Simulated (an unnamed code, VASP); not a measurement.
## MoS2 in VASP and in the unnamed code

```
Mo S
1.0
     1.59392    0.92025    6.20419
    -1.59392    0.92025    6.20419
     0.00000   -1.84050    6.20419
Mo S
1 2
Direct
  0.00000 0.00000 0.00000
  0.25000 0.25000 0.25000
  0.41700 0.41700 0.41700
```

Alike in both runs: task single point; functional PBE; k mesh 11 × 11 × 11; no spin polarisation.

```csv
,VASP,unnamed code
version,VASP 6.6.1,unnamed code
potentials or method,"VASP PAW PBE potentials, release 64 (Mo_sv, S), cutoff 520 eV","plane waves, PAW"
occupations,"methfessel-paxton of order 1, width 0.1 eV","cold, width 0.1 eV"
valence electrons in the cell,26,26
```

```tsv
	VASP	unnamed code	unnamed code less VASP
pressure (GPa)	1.1	1.3	+0.12
traceless stress, the component that is largest in VASP (GPa)	1.26	1.30	+0.039
```
